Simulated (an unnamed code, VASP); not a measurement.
**Two plane-wave programs on Re**

```
Re
1.0
     2.76534    0.00000    0.02074
    -1.38267    2.39485   -0.01037
     0.03355    0.00000    4.47358
Re
2
Direct
  0.33333 0.66667 0.25000
  0.66667 0.33333 0.75000
```

Change from the starting cell: strain +0.0150 x Voigt [0, 0, 0, 0, 1, 0], atoms carried along.

Alike in both runs: task single point; functional PBE; k mesh 21 × 21 × 12; occupations gaussian, width 0.15 eV; no spin polarisation.

|  | VASP | unnamed code |
| --- | --- | --- |
| version | VASP 6.6.1 | unnamed code |
| potentials or method | VASP PAW PBE potentials, release 64 (Re) | scalar-relativistic, plane waves, PAW |
| plane-wave cutoff (eV) | 520 | 420 |
| valence electrons in the cell | 14 | 30 |

The unnamed code gave:

- gap on the k mesh at the Fermi level (eV): none
- pressure (GPa): 3.5
- traceless stress, the component that is largest in VASP (GPa): -2.46

Task: Estimate VASP's values.

Result: gap on the k mesh at the Fermi level (eV): none; pressure (GPa): 3.0; traceless stress, the component that is largest in VASP (GPa): -2.44.

A gap of «none» marks a metal or a gap that the smearing closes. With one functional, cell and mesh, what is left measures potentials, basis and numerics. VASP's potentials hold 14 valence electrons a cell and the unnamed code's 30, so a difference there can come from the potentials and not from the codes.

Spin-orbit coupling is off throughout.

Run times:

|  | VASP | unnamed code |
| --- | --- | --- |
| wall time | not given | 42 s |
| run on | 1 core | 1 thread |
| processor | Intel Xeon Platinum 8488C (Sapphire Rapids) | not recorded |
| launch command | `mpirun -np 1 vasp_std > vasp.out` | `dft run input.yaml --threads 1 --pin off --max-ram 1228MiB --backend cpu --events-out ev --progress --plain --runs-dir out` |

Each run was timed once on a host shared with other jobs, which can slow it. A time includes anything else that the run computed. The unnamed code was a development build.
